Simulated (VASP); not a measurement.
Here is a VASP 6.6.1 calculation.

INCAR

```
ALGO = Normal ; EDIFF = 1E-6
ENCUT = 520 ; GGA = PS
GGA_COMPAT = F ; ISIF = 2
ISMEAR = -1 ; ISPIN = 2
ISYM = 0 ; LASPH = T
LCHARG = F ; LMAXMIX = 4
LORBIT = 11 ; LREAL = Auto
LWAVE = F ; MAGMOM = 0 0 0 0 0 0 0 0 0 0 0 0 0 0 0 0.125 0 0 0 0.125 0.125 0 0 0 0 0 0 0 0 0 0 0.125 0 0 0.125 0 0 0 0 0.125 0 0 0 0.125 0 0 0.125 0
NBANDS = 212 ; NELM = 200
PREC = Accurate ; SIGMA = 0.05
```

File KPOINTS:

```
Automatic mesh
0
Gamma
  1 1 1
  0.25 0.25 0.25
```

File POSCAR:

```
Hf15BiO32
1.0
   10.1920330000      0.0000000000     -0.0281220000
    0.0000000000     10.3530530000      0.0000000000
   -0.8653250000      0.0000000000      5.1991380000
Hf Bi O
15 1 32
Direct
    0.1381190000      0.0195930000      0.2077520000
    0.1394050000      0.5214770000      0.2056710000
    0.6384860000      0.0210350000      0.2094960000
    0.3585970000      0.2671890000      0.2945980000
    0.3589780000      0.7729710000      0.2909110000
    0.8644070000      0.2689690000      0.2928330000
    0.8617730000      0.7710670000      0.2945090000
    0.3558120000      0.4775750000      0.7819470000
    0.3615130000      0.9779450000      0.7939470000
    0.8647050000      0.4780500000      0.7944850000
    0.8611720000      0.9779400000      0.7942190000
    0.1385920000      0.2265270000      0.7098360000
    0.1384670000      0.7289000000      0.7066650000
    0.6386410000      0.2259640000      0.7083350000
    0.6396350000      0.7314590000      0.7096080000
    0.6334260000      0.5175830000      0.2068450000
    0.0375440000      0.1677060000      0.3399620000
    0.0366170000      0.6695780000      0.3381110000
    0.5374040000      0.1731780000      0.3343150000
    0.5383800000      0.6846990000      0.3361490000
    0.4457300000      0.4220280000      0.1574570000
    0.4607370000      0.9243820000      0.1665970000
    0.9650140000      0.4198300000      0.1634860000
    0.9640800000      0.9185310000      0.1615760000
    0.4637810000      0.3290740000      0.6622750000
    0.4619470000      0.8299690000      0.6650870000
    0.9674190000      0.3300450000      0.6611570000
    0.9652540000      0.8311220000      0.6621480000
    0.0354260000      0.0797970000      0.8404790000
    0.0389790000      0.5790990000      0.8380920000
    0.5364710000      0.0780670000      0.8378780000
    0.5321450000      0.5789200000      0.8165920000
    0.2220040000      0.3778560000      0.4789990000
    0.2222180000      0.8790380000      0.4811580000
    0.7316610000      0.3720500000      0.4945140000
    0.7240140000      0.8801680000      0.4841320000
    0.2757870000      0.1282180000      0.0203280000
    0.2772340000      0.6304790000      0.0154730000
    0.7772560000      0.1260310000      0.0217500000
    0.7816700000      0.6326800000      0.0132680000
    0.2770560000      0.1194450000      0.5211730000
    0.2758660000      0.6209760000      0.5144670000
    0.7769130000      0.1192100000      0.5203950000
    0.7831200000      0.6253660000      0.5337250000
    0.2192800000      0.3693310000      0.9774410000
    0.2223190000      0.8709330000      0.9805210000
    0.7295160000      0.3630950000      0.9780240000
    0.7221680000      0.8715160000      0.9844950000
```

Potentials or basis: VASP PAW PBE potentials, release 64 (Hf_pv, Bi_d, O).

Run with:

```console
$ cat potpaw_PBE.64/Hf_pv/POTCAR potpaw_PBE.64/Bi_d/POTCAR potpaw_PBE.64/O/POTCAR > POTCAR
$ mpirun -np 1 vasp_std > vasp.out
```

Problem. Predict the site moments.

Solution. Hf +0.00, +0.01, -0.00 (each value once); Bi +0.15; O +0.00, +0.07, +0.08, +0.01, +0.05, +0.02, +0.04 (each value once) μB.

Problem. Estimate the largest force.

Solution. 0.191 eV/Å.

Problem. Predict the band gap on the k mesh.

Solution. 0.18 eV.

Forces in eV/Å, atoms in the order of the input:
```
Hf  -0.041  0.001 -0.055
Hf  -0.046  0.006 -0.046
Hf  -0.017  0.008 -0.044
Hf   0.034  0.040  0.077
Hf   0.032  0.028  0.073
Hf   0.032  0.028  0.076
Hf   0.048  0.017  0.076
Hf   0.022 -0.011  0.040
Hf   0.030 -0.004  0.049
Hf   0.037 -0.012  0.046
Hf   0.031 -0.005  0.048
Hf  -0.053 -0.007 -0.074
Hf  -0.041 -0.022 -0.077
Hf  -0.004 -0.005 -0.077
Hf  -0.029  0.001 -0.088
Bi   0.030  0.001  0.032
O    0.008 -0.010  0.048
O    0.008  0.000  0.045
O   -0.004 -0.015  0.048
O   -0.097  0.110  0.111
O   -0.138 -0.109 -0.074
O    0.009 -0.013 -0.065
O    0.002 -0.006 -0.051
O   -0.001 -0.004 -0.047
O   -0.015  0.000 -0.037
O   -0.009  0.003 -0.034
O    0.010 -0.003 -0.040
O   -0.004  0.003 -0.043
O    0.009  0.006  0.053
O    0.005  0.006  0.053
O   -0.001  0.008  0.047
O   -0.036  0.046 -0.078
O    0.051  0.000  0.011
O    0.043 -0.004  0.000
O    0.065 -0.091  0.092
O    0.028 -0.002  0.009
O   -0.042 -0.012  0.006
O   -0.048 -0.006  0.005
O   -0.043 -0.012  0.000
O    0.043  0.055 -0.053
O   -0.034  0.000 -0.005
O   -0.037 -0.004 -0.007
O   -0.049 -0.011 -0.002
O   -0.001  0.041  0.050
O    0.036  0.007 -0.022
O    0.046  0.015 -0.003
O    0.086 -0.071 -0.063
O    0.044  0.009 -0.008
```

Caveat: the k points lie up to 0.60 Å⁻¹ apart; the PAW data sets were made with another functional, which shifts forces and pressure a little; spin-orbit coupling is left out, which moves the levels of the heavy elements.

The PBEsol single point behind this (48 atoms in its input) took 41 min (wall time) on one MPI rank of Intel Xeon 8259CL. The host was shared with other jobs, which can slow a run.
